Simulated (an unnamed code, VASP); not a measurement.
MgS in VASP and in the unnamed code

```
CELL_PARAMETERS angstrom
0.00000 2.54934 2.54934
2.54934 0.00000 2.54934
2.54934 2.54934 0.00000
ATOMIC_POSITIONS crystal
Mg 0.00000 0.00000 0.00000
S 0.50000 0.50000 0.50000
```

Alike in both runs: functional r2SCAN; k mesh 10 × 10 × 10; occupations fermi-dirac, width 0.02 eV; no spin polarisation.

The unnamed code relaxed the structure, and its values are those at the end. VASP's run is a single point on that final structure, the one shown.

|  | VASP | unnamed code |
| --- | --- | --- |
| version | VASP 6.6.1 | unnamed code |
| potentials or method | VASP PAW PBE potentials, release 64 (Mg_sv, S) | PAW plane waves |
| plane-wave cutoff (eV) | 920 | 500 |
| valence electrons in the cell | 16 | 16 |

|  | VASP | unnamed code | unnamed code less VASP |
| --- | --- | --- | --- |
| gap on the k mesh at the Fermi level (eV) | 3.62 | 3.60 | -0.025 |
| pressure (GPa) | 5.6 | 5.6 | +0.04 |

VASP's potentials were made for PBE, not for r2SCAN. The functional is the same, so the differences come from potentials, cutoffs and numerics. The unnamed code's warnings: stress scf threshold loose.

Time and hardware:

- unnamed code: 1.8 s of wall time on 2 threads of an AMD EPYC 9R45 (Zen 5), started by `dft run input.yaml --threads 2 --pin off --max-ram 5632MiB --backend cpu --events-out ev --progress --plain --runs-dir out`.

Each time is that of a single run on a shared host, so it is rough. The unnamed code's time covers its whole relaxation. The unnamed code was a development build.
